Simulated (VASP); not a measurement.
MgC6, 7 atoms in the cell. The structure is hexagonal, space group P6/mmm (No. 191). The conventional cell has a = 4.329 Å, b = 4.329 Å, c = 4.682 Å, α = 90.00°, β = 90.00°, γ = 120.00°. Mg (site symmetry 6/mmm) has 24 C at 2.75 to 3.72 Å within 3.8 Å. C (site symmetry m2m) has 3 C at 1.44 to 1.45 Å within 1.9 Å. The cell was generated, and may not be a known phase.

| Property | Result |
| --- | --- |
| Program | VASP 6.6.1 |
| Task | single point |
| Functional | PBE |
| Potentials or basis | VASP PAW PBE potentials, release 64 (Mg, C) |
| Cutoff | 520 eV |
| k mesh | 6 × 6 × 4 |
| Occupations | gaussian, width 0.1 eV |
| Spin | no spin polarisation |
| Dipole correction | no |
| Further INCAR settings | ALGO = Normal; EDIFF = 1e-07; NBANDS = 22 |

Potentials or basis: VASP PAW PBE potentials, release 64 (Mg, C).

Command:

```bash
$ cat potpaw_PBE.64/Mg/POTCAR potpaw_PBE.64/C/POTCAR > POTCAR
$ mpirun -np 1 vasp_std > vasp.out
```

Hardware: 1 thread of Intel(R) Xeon(R) Platinum 8488C (Sapphire Rapids), with other jobs on the host.

Q: How long does it take, and how much memory?

A: It took 27 s on 1 thread of Intel(R) Xeon(R) Platinum 8488C (Sapphire Rapids) (shared host), peak memory 0.19 GiB. Counts: scf iterations 14, k points 21.
